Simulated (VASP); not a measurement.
# Si16C (a cell with a defect) in VASP: notebook

The runs below take Si16C (a cell with a defect) through single point, with PBE.

Everything below comes from runs of VASP 6.6.1. Logs are shortened: lines on timing, memory, paths and dates and some standing lists are left out, and cuts for length are marked.

### Step 1. The cell of the first run

The cell holds a defect, 17 atoms: a = 7.679 Å, b = 7.679 Å, c = 7.679 Å, α = 60.00°, β = 60.00°, γ = 60.00°.

### Step 2. Single point, PBE, collinear spin

INCAR

```
  PREC = Accurate
  ENCUT = 520
  EDIFF = 1E-6
  ISMEAR = -1
  SIGMA = 0.02
  LREAL = F
  LASPH = T
  NELM = 200
  ALGO = Normal
  ISIF = 2
  LWAVE = F
  LCHARG = T
  ISPIN = 2
  MAGMOM = 0 0 0 0 0 0 0 0 0 0 0 0 0 0 0 0 0.06
  LORBIT = 11
  GGA = PE
  LELF = T
  LVHAR = T
  NBANDS = 52
  GGA_COMPAT = F
```

KPOINTS

```
Automatic mesh
0
Gamma
  2 2 2
```

POSCAR

```
Si16C
1.0
    0.0000000000      5.4300000000      5.4300000000
    5.4300000000      0.0000000000      5.4300000000
    5.4300000000      5.4300000000      0.0000000000
Si C
16 1
Direct
    0.0270902394     -0.0019521179      0.0272928177
    0.0702302026      0.1675598527      0.1742449355
   -0.0413443831      0.0009208103      0.5387476980
    0.1142265193      0.1503406998      0.6532688766
   -0.0213075506      0.5517495396     -0.0123756906
    0.1032228361      0.6370165746      0.1330939227
   -0.0248158379      0.4789226519      0.5069889503
    0.1949907919      0.5624125230      0.5464640884
    0.4733425414      0.0427532228     -0.0137292818
    0.6324309392      0.1403867403      0.1424677716
    0.4990515654      0.0255524862      0.5086464088
    0.6219337017      0.1105156538      0.6462615101
    0.4802854512      0.4967863720      0.0171546961
    0.5619797422      0.6691252302      0.1319244936
    0.5282228361      0.4829189687      0.5022191529
    0.6143186004      0.6198250460      0.6504327808
    1.0546869245      0.7394014733      0.7212615101
```

Potentials or basis: VASP PAW PBE potentials, release 64 (Si, C).

Run with:

```bash
$ cat potpaw_PBE.64/Si/POTCAR potpaw_PBE.64/C/POTCAR > POTCAR
$ mpirun -np 1 vasp_std > vasp.out
```

OUTCAR:

```text
PREC = Accurate
   ENCUT = 520
   EDIFF = 1E-6
   ISMEAR = -1
   LREAL = F
   LASPH = T
   NELM = 200
   ISIF = 2
   ISPIN = 2
   LORBIT = 11
   GGA = PE

 ion  position               nearest neighbor table
   1  0.027  0.998  0.027-   6 2.30   2 2.31   4 2.36  10 2.48
   2  0.070  0.168  0.174-   3 2.31   1 2.31   5 2.44   9 2.56
   3  0.959  0.001  0.539-  17 1.81  12 2.11   2 2.31   4 2.64   8 2.90
   4  0.114  0.150  0.653-   7 2.11   1 2.36  11 2.42   3 2.64
   5  0.979  0.552  0.988-  17 1.82   6 2.24   2 2.44  14 2.62   8 2.91
   6  0.103  0.637  0.133-   5 2.24   1 2.30   7 2.36  13 2.37
   7  0.975  0.479  0.507-   4 2.11   8 2.27  16 2.28   6 2.36
   8  0.195  0.562  0.546-  17 1.93  15 2.19   7 2.27   3 2.90   5 2.91  14 3.08
   9  0.473  0.043  0.986-  12 2.16  14 2.35   2 2.56  10 2.60
  10  0.632  0.140  0.142-  13 2.25  11 2.30   1 2.48   9 2.60
  11  0.499  0.026  0.509-  12 2.18  10 2.30   4 2.42  16 2.55
  12  0.622  0.111  0.646-   3 2.11   9 2.16  11 2.18  15 2.34
  13  0.480  0.497  0.017-  10 2.25  16 2.30  14 2.34   6 2.37
  14  0.562  0.669  0.132-  13 2.34   9 2.35  15 2.40   5 2.62   8 3.08
  15  0.528  0.483  0.502-   8 2.19  16 2.34  12 2.34  14 2.40
  16  0.614  0.620  0.650-   7 2.28  13 2.30  15 2.34  11 2.55
  17  0.055  0.739  0.721-   3 1.81   5 1.82   8 1.93

  LATTYP: Found a face centered cubic cell.
 ALAT       =    10.8600000000

  Lattice vectors:

 A1 = (   0.0000000000,   5.4300000000,   5.4300000000)
 A2 = (   5.4300000000,   0.0000000000,   5.4300000000)
 A3 = (   5.4300000000,   5.4300000000,   0.0000000000)

Analysis of symmetry for initial positions (statically):
=====================================================================
 Subroutine PRICEL returns:
 Original cell was already a primitive cell.

 Routine SETGRP: Setting up the symmetry group for a
 face centered cubic supercell.

 Subroutine GETGRP returns: Found  1 space group operations
 (whereof  1 operations were pure point group operations)
 out of a pool of 48 trial point group operations.

The static configuration has the point symmetry C_1 .

Analysis of symmetry for dynamics (positions and initial velocities):
=====================================================================
 Subroutine PRICEL returns:
 Original cell was already a primitive cell.

 Routine SETGRP: Setting up the symmetry group for a
 face centered cubic supercell.

 Subroutine GETGRP returns: Found  1 space group operations
 (whereof  1 operations were pure point group operations)
 out of a pool of 48 trial point group operations.

The dynamic configuration has the point symmetry C_1 .

Analysis of structural, dynamic, and magnetic symmetry:
=====================================================================
 Subroutine PRICEL returns:
 Original cell was already a primitive cell.

 Routine SETGRP: Setting up the symmetry group for a
 face centered cubic supercell.

 Subroutine GETGRP returns: Found  1 space group operations
 (whereof  1 operations were pure point group operations)
 out of a pool of 48 trial point group operations.

The overall configuration has the point symmetry C_1 .

 Subroutine INISYM returns: Found  1 space group operations
 (whereof  1 operations are pure point group operations),
 and found     1 'primitive' translations

----------------------------------------------------------------------------------------

                                     Primitive cell

  volume of cell :     320.2060

  direct lattice vectors                    reciprocal lattice vectors
     0.000000000  5.430000000  5.430000000    -0.092081031  0.092081031  0.092081031
     5.430000000  0.000000000  5.430000000     0.092081031 -0.092081031  0.092081031
     5.430000000  5.430000000  0.000000000     0.092081031  0.092081031 -0.092081031

  length of vectors
     7.679179644  7.679179644  7.679179644     0.159489025  0.159489025  0.159489025

  position of ions in fractional coordinates (direct lattice)
     0.027090239  0.998047882  0.027292818
     0.070230203  0.167559853  0.174244935
     0.958655617  0.000920810  0.538747698
     0.114226519  0.150340700  0.653268877
     0.978692449  0.551749540  0.987624309
     0.103222836  0.637016575  0.133093923
[... 73 lines left out ...]
   ions per type =              16   1
   NGX,Y,Z   is equivalent  to a cutoff of  12.99, 12.99, 12.99 a.u.
   NGXF,Y,Z  is equivalent  to a cutoff of  25.98, 25.98, 25.98 a.u.
 SYSTEM =  unknown system
   PREC   = accura    normal or accurate (medium, high low for compatibility)
   ISTART =      0    job   : 0-new  1-cont  2-samecut
   ICHARG =      2    charge: 1-file 2-atom 10-const
   ISPIN  =      2    spin polarized calculation?
   LNONCOLLINEAR =      F non collinear calculations
   LSORBIT =      F    spin-orbit coupling
   LASPH  =      T    aspherical Exc in radial PAW
   ENCUT  =  520.0 eV  38.22 Ry    6.18 a.u.  14.28 14.28 14.28*2*pi/ulx,y,z
   NELM   =    200;   NELMIN=  2; NELMDL= -5     # of ELM steps
   EDIFF  = 0.1E-05   stopping-criterion for ELM
   LREAL  =      F    real-space projection
   EDIFFG = 0.1E-04   stopping-criterion for IOM
   NSW    =      0    number of steps for IOM
   IBRION =     -1    ionic relax: 0-MD 1-quasi-New 2-CG
   NFREE  =      0    steps in history (QN), initial steepest desc. (CG)
   ISIF   =      2    stress and relaxation
   ISYM   =      2    0-nonsym 1-usesym 2-fastsym
   POTIM  = 0.5000    time-step for ionic-motion
   TEBEG  =    0.0;   TEEND  =   0.0 temperature during run
   PSTRESS=    0.0 pullay stress
   NELECT =      68.0000    total number of electrons
   NUPDOWN=      -1.0000    fix difference up-down
   EMIN   =  10.00;   EMAX   =-10.00  energy-range for DOS
   EFERMI =   0.00;   METHOD = LEGACY
   ISMEAR =    -1;   SIGMA  =   0.02  broadening in eV -4-tet -1-fermi 0-gaus
   EFERMI_NEDOS =   21; number of points for ismear=-14 and -15
   IALGO  =     38    algorithm
   IMIX   =      4    mixing-type and parameters
     AMIX     =   0.40;   BMIX     =  1.00
     AMIX_MAG =   1.60;   BMIX_MAG =  1.00
  volume/ion in A,a.u.               =      18.84       127.11
  Fermi-wavevector in a.u.,A,eV,Ry     =   0.976715  1.845724 12.979587  0.953973
  Thomas-Fermi vector in A             =   2.107356
   LORBIT       =     11    0 simple, 1 ext, 2 COOP (PROOUT), +10 PAW based schemes
   GGA     = PE    functional components
   LHFCALC =     F    Hartree Fock is set to
   AEXX    =    0.0000 exact exchange contribution
   IVDW    =     0    specifies the selected vdW correction
   LEPSILON=     F    determine dielectric tensor
   LRPA    =     F    only Hartree local field effects (RPA)
 spin polarized calculation
  energy-cutoff  :      520.00
  volume of cell :      320.21
 maximum number of plane-waves:      8646
 NGX is ok and might be reduce to    60

 number of electron      68.0000000 magnetization       0.0000022

 number of electron      68.0000000 magnetization      -0.0000050

 Free energy of the ion-electron system (eV)
  ---------------------------------------------------
  ext. energy  EPLUGINS =         0.00000000
  ---------------------------------------------------
  free energy    TOTEN  =       -88.24498942 eV

  energy without entropy =      -88.24290432  energy(sigma->0) =      -88.24394687

 E-fermi :   6.4080     XC(G=0):  -9.5735

 val. band max:        6.3372431830   @ k =   0.5000   0.5000   0.5000
 cond. band min:       6.4831620015   @ k =   0.0000   0.5000   0.5000
 fundamental gap:      0.1459188185
 Fermi energy:         6.4079845642

 spin component 1

 k-point     1 :       0.0000    0.0000    0.0000
  band No.  band energies     occupation
      1      -6.9441      1.00000
      2      -5.3129      1.00000
      3      -4.3173      1.00000
      4      -3.8572      1.00000
      5      -3.7534      1.00000
      6      -2.9993      1.00000
[... 381 lines left out ...]
     45       9.9088      0.00000
     46      10.0439      0.00000
 Fermi energy:         6.4079845642

 spin component 2

 k-point     1 :       0.0000    0.0000    0.0000
  band No.  band energies     occupation
      1      -6.9441      1.00000
      2      -5.3129      1.00000
      3      -4.3173      1.00000
      4      -3.8572      1.00000
      5      -3.7534      1.00000
      6      -2.9993      1.00000
[... 381 lines left out ...]
     45       9.9088      0.00000
     46      10.0439      0.00000
 [bands above 46 left out]

------------------------ aborting loop because EDIFF is reached ----------------------------------------

  FORCE on cell =-STRESS in cart. coord.  units (eV):
  Direction    XX          YY          ZZ          XY          YZ          ZX
  --------------------------------------------------------------------------------------
  -------------------------------------------------------------------------------------
  Total       11.9903243     12.9488023      8.6767881     -0.6332364     -0.3012808     -0.2194455
  in kB       59.9945816     64.7904056     43.4150283     -3.1684507     -1.5074836     -1.0980139
  external PRESSURE =      56.0666718 kB  Pullay stress =       0.0000000 kB

 VOLUME and BASIS-vectors are now :
 -----------------------------------------------------------------------------
  energy-cutoff  :      520.00
  volume of cell :      320.21
      direct lattice vectors                 reciprocal lattice vectors
     0.000000000  5.430000000  5.430000000    -0.092081031  0.092081031  0.092081031
     5.430000000  0.000000000  5.430000000     0.092081031 -0.092081031  0.092081031
     5.430000000  5.430000000  0.000000000     0.092081031  0.092081031 -0.092081031

 POSITION                                       TOTAL-FORCE (eV/Angst)
 -----------------------------------------------------------------------------------
      5.56760      0.29530      5.56650         0.864862     -1.414567     -0.397573
      1.85600      1.32750      1.29120        -1.620958     -0.037053      1.573136
      2.93040      8.13090      5.21050        -0.295275      3.097659      2.042167
      4.36360      4.16750      1.43660        -2.481222      1.763018     -1.922232
      8.35880     10.67710      8.31030         0.651279     -1.415421     -1.187102
      4.18170      1.28320      4.01950         0.098000      1.066688      0.007883
[... 9 lines left out ...]
      6.89750      6.86760      6.70140         0.976809     -1.308063      0.554674
      7.93140      4.21340      4.31190        -2.027805      0.064331     -0.536908
 -----------------------------------------------------------------------------------
    total drift:                               -0.000181      0.000055      0.000093

  FREE ENERGIE OF THE ION-ELECTRON SYSTEM (eV)
  ---------------------------------------------------
  free  energy   TOTEN  =       -88.2449894187 eV

  energy  without entropy=      -88.2429043237  energy(sigma->0) =      -88.24394687

 total charge

# of ion       s       p       d       tot
------------------------------------------
    1        0.746   0.936   0.000   1.682
    2        0.765   0.887   0.000   1.652
    3        0.754   0.968   0.000   1.722
    4        0.765   0.940   0.000   1.705
    5        0.755   0.904   0.000   1.659
    6        0.759   0.950   0.000   1.709
[... 9 lines left out ...]
   16        0.746   0.937   0.000   1.683
   17        0.893   1.537   0.000   2.429
--------------------------------------------------
tot         13.010  16.668   0.000  29.678

 magnetization (x)

# of ion       s       p       d       tot
------------------------------------------
    1        0.000   0.000   0.000   0.000
    2       -0.000  -0.000   0.000  -0.000
    3       -0.000  -0.000   0.000  -0.000
    4       -0.000  -0.000   0.000  -0.000
    5       -0.000  -0.000   0.000  -0.000
    6       -0.000   0.000   0.000  -0.000
[... 9 lines left out ...]
   16        0.000   0.000   0.000   0.000
   17       -0.000  -0.000   0.000  -0.000
--------------------------------------------------
tot         -0.000  -0.000   0.000  -0.000
```

Wall time 13 min (1 thread of Oxide Virtual Turin-like, shared host); peak memory 0.7 GiB.

Results:

| Quantity | Value |
| --- | --- |
| Free energy | -88.2450 eV |
| Pressure | 5.6 GPa |
| Largest force | 4.081 eV/Å |
| Band gap on the k mesh | zero (filled and empty bands overlap) |
| Net moment | 0.00 μB per cell |
| Valence electrons inside the program's atomic spheres | Si 1.68, 1.65, 1.72, 1.71, 1.66, 1.77, 1.69, 1.67, 1.85 (each value once); C 2.43 |

Forces in eV/Å, atoms in the order of the input:
```
Si   0.865 -1.415 -0.398
Si  -1.621 -0.037  1.573
Si  -0.295  3.098  2.042
Si  -2.481  1.763 -1.922
Si   0.651 -1.415 -1.187
Si   0.098  1.067  0.008
Si   0.848 -1.975  1.800
Si   2.382 -0.383 -0.088
Si   3.058  2.136 -1.656
Si  -1.926 -0.119 -0.548
Si  -1.343 -0.907 -2.400
Si   1.221 -1.883  0.789
Si   0.867 -0.266  0.331
Si  -0.463  1.186  0.670
Si  -0.809  0.393  0.969
Si   0.977 -1.308  0.555
C   -2.028  0.064 -0.537
```

Stress tensor (GPa, compression positive):
```
 6.00 -0.32 -0.11
-0.32  6.48 -0.15
-0.11 -0.15  4.34
```

Levels at points of the mesh, in eV from the Fermi level:
Spin up:
| k point | band 32 | band 33 | band 34 | band 35 | band 36 | band 37 |
| --- | --- | --- | --- | --- | --- | --- |
| (0.00, 0.00, 0.00) | -0.92 | -0.89 | -0.63 | -0.23 | 0.08 | 0.19 |
| (0.50, 0.00, 0.00) | -1.07 | -0.93 | -0.09 | 0.15 | 0.50 | 0.69 |
| (0.00, 0.50, 0.00) | -1.17 | -0.90 | -0.16 | 0.41 | 0.47 | 0.68 |
| (0.00, 0.00, 0.50) | -1.20 | -0.89 | -0.15 | 0.42 | 0.50 | 0.91 |
| (0.50, 0.50, 0.50) | -1.14 | -0.88 | -0.07 | 0.22 | 0.35 | 0.82 |
| (0.50, 0.50, 0.00) | -1.59 | -1.01 | -0.58 | 0.81 | 1.07 | 1.23 |
| (0.00, 0.50, 0.50) | -1.24 | -0.98 | 0.08 | 0.31 | 0.87 | 1.23 |
| (0.50, 0.00, 0.50) | -1.41 | -1.23 | -0.86 | 0.43 | 0.71 | 1.17 |
Spin down:
| k point | band 31 | band 32 | band 33 | band 34 | band 35 | band 36 | band 37 | band 38 |
| --- | --- | --- | --- | --- | --- | --- | --- | --- |
| (0.00, 0.00, 0.00) | -1.18 | -0.92 | -0.89 | -0.63 | -0.23 | 0.08 | 0.19 | 0.44 |
| (0.50, 0.00, 0.00) | -1.41 | -1.07 | -0.93 | -0.09 | 0.15 | 0.50 | 0.69 | 0.80 |
| (0.00, 0.50, 0.00) | -1.34 | -1.17 | -0.90 | -0.16 | 0.41 | 0.47 | 0.68 | 0.98 |
| (0.00, 0.00, 0.50) | -1.21 | -1.20 | -0.89 | -0.15 | 0.42 | 0.50 | 0.91 | 0.96 |
| (0.50, 0.50, 0.50) | -1.42 | -1.14 | -0.88 | -0.07 | 0.22 | 0.35 | 0.82 | 0.86 |
| (0.50, 0.50, 0.00) | -1.84 | -1.59 | -1.01 | -0.58 | 0.81 | 1.07 | 1.23 | 1.68 |
| (0.00, 0.50, 0.50) | -1.71 | -1.24 | -0.98 | 0.08 | 0.31 | 0.87 | 1.23 | 1.43 |
| (0.50, 0.00, 0.50) | -1.70 | -1.41 | -1.23 | -0.86 | 0.43 | 0.71 | 1.17 | 1.41 |

Caveat: the k points lie up to 0.50 Å⁻¹ apart.

### Step 3. Single point, PBE, collinear spin

INCAR

```
SYSTEM = Si16C
PREC = Accurate ; ENCUT = 520
EDIFF = 1E-6 ; ISMEAR = -1
SIGMA = 0.02 ; LREAL = .False.
LASPH = .True. ; NELM = 200
ALGO = Normal ; ISIF = 2
LWAVE = .False. ; LCHARG = .True.
ISPIN = 2 ; MAGMOM = 0 0 0 0 0 0 0 0 0 0 0 0 0 0 0 0 0.06
LORBIT = 11 ; GGA = PE
LELF = .True. ; LVHAR = .True.
NBANDS = 52 ; GGA_COMPAT = .False.
```

KPOINTS

```
Automatic mesh
0
Gamma
  2 2 2
  0 0 0
```

POSCAR

```
Si16C
1.0
    0.0000000000      5.4300000000      5.4300000000
    5.4300000000      0.0000000000      5.4300000000
    5.4300000000      5.4300000000      0.0000000000
Si C
16 1
Direct
    0.0474953959     -0.0107182320      0.0327808471
    0.0696040516      0.1835082873      0.1697882136
   -0.0195764273     -0.0054696133      0.5393370166
    0.1336279926      0.1251197053      0.6642909761
   -0.0470810313      0.5657734807     -0.0193830571
    0.1041436464      0.6206261510      0.1402762431
   -0.0281031308      0.4909760589      0.4970165746
    0.1766574586      0.5836740331      0.5456629834
    0.4570626151      0.0598434622      0.0032872928
    0.6621915285      0.1259300184      0.1348250460
    0.5010957643      0.0112615101      0.5068968692
    0.6182504604      0.1219705341      0.6361694291
    0.4729926335      0.4930847145      0.0199355433
    0.5346224678      0.6829465930      0.1363904236
    0.5282228361      0.4763259669      0.5018324125
    0.6102302026      0.6198250460      0.6499539595
    1.0837476980      0.7164364641      0.7073204420
```

Potentials or basis: VASP PAW PBE potentials, release 64 (Si, C).

Run with:

```bash
$ cat potpaw_PBE.64/Si/POTCAR potpaw_PBE.64/C/POTCAR > POTCAR
$ mpirun -np 1 vasp_std > vasp.out
```

It took 12 min on 1 thread of Oxide Virtual Turin-like, shared host; peak memory 0.7 GiB.

It converged, with:

| Item | Value |
| --- | --- |
| Free energy | -89.1699 eV |
| Pressure | 4.2 GPa |
| Largest force | 3.736 eV/Å |
| Band gap on the k mesh | zero (filled and empty bands overlap) |
| Net moment | 0.00 μB per cell |
| Valence electrons inside the program's atomic spheres | Si 1.68, 1.65, 1.66, 1.67, 1.64, 1.71, 1.74, 1.78, 1.63, 1.76, 1.69, 1.70 (each value once); C 2.54 |

Forces in eV/Å, atoms in the order of the input:
```
Si   0.215 -0.841 -0.909
Si  -1.032  0.215  0.922
Si   1.154  1.656  0.835
Si  -0.615 -1.514 -0.412
Si   1.173 -0.446 -0.532
Si  -0.126 -0.758  0.521
Si  -0.144  1.090 -0.611
Si  -3.699 -0.496 -0.154
Si   0.543  1.154 -0.171
Si  -0.451 -1.005 -0.784
Si  -1.218 -0.124 -0.910
Si   0.407  0.797 -0.294
Si   0.042  0.669  0.433
Si  -0.464  1.131  0.681
Si  -0.128 -0.878  1.301
Si   0.670 -1.065  0.217
C    3.675  0.415 -0.130
```

Stress tensor (GPa, compression positive):
```
 8.30  1.10  0.19
 1.10  2.25 -0.13
 0.19 -0.13  1.98
```

Levels at points of the mesh, in eV from the Fermi level:
Spin up:
```csv
k point,band 31,band 32,band 33,band 34,band 35,band 36,band 37,band 38
"(0.00, 0.00, 0.00)",-1.12,-0.83,-0.79,-0.65,-0.14,0.06,0.30,0.42
"(0.50, 0.00, 0.00)",-1.16,-1.08,-0.75,-0.06,0.13,0.65,0.88,0.93
"(0.00, 0.50, 0.00)",-1.19,-0.99,-0.94,-0.22,0.50,0.55,0.92,1.12
"(0.00, 0.00, 0.50)",-1.17,-1.03,-0.97,-0.20,0.43,0.65,1.02,1.08
"(0.50, 0.50, 0.50)",-1.35,-1.01,-0.86,-0.32,0.12,0.58,0.83,0.98
"(0.50, 0.50, 0.00)",-1.53,-1.47,-0.96,-0.60,1.01,1.19,1.31,1.77
"(0.00, 0.50, 0.50)",-1.51,-1.27,-0.94,0.17,0.30,1.06,1.24,1.57
"(0.50, 0.00, 0.50)",-1.69,-1.43,-1.14,-0.77,0.57,0.96,1.34,1.56
```
Spin down:
```csv
k point,band 32,band 33,band 34,band 35,band 36,band 37
"(0.00, 0.00, 0.00)",-0.83,-0.79,-0.65,-0.14,0.06,0.30
"(0.50, 0.00, 0.00)",-1.08,-0.75,-0.06,0.13,0.65,0.88
"(0.00, 0.50, 0.00)",-0.99,-0.94,-0.22,0.50,0.55,0.92
"(0.00, 0.00, 0.50)",-1.03,-0.97,-0.20,0.43,0.65,1.02
"(0.50, 0.50, 0.50)",-1.01,-0.86,-0.32,0.12,0.58,0.83
"(0.50, 0.50, 0.00)",-1.47,-0.96,-0.60,1.01,1.19,1.31
"(0.00, 0.50, 0.50)",-1.27,-0.94,0.17,0.30,1.06,1.24
"(0.50, 0.00, 0.50)",-1.43,-1.14,-0.77,0.57,0.96,1.34
```

Caveat: the k points lie up to 0.50 Å⁻¹ apart.

The gap in the log of VASP goes by the Fermi energy; the results here count the filled bands.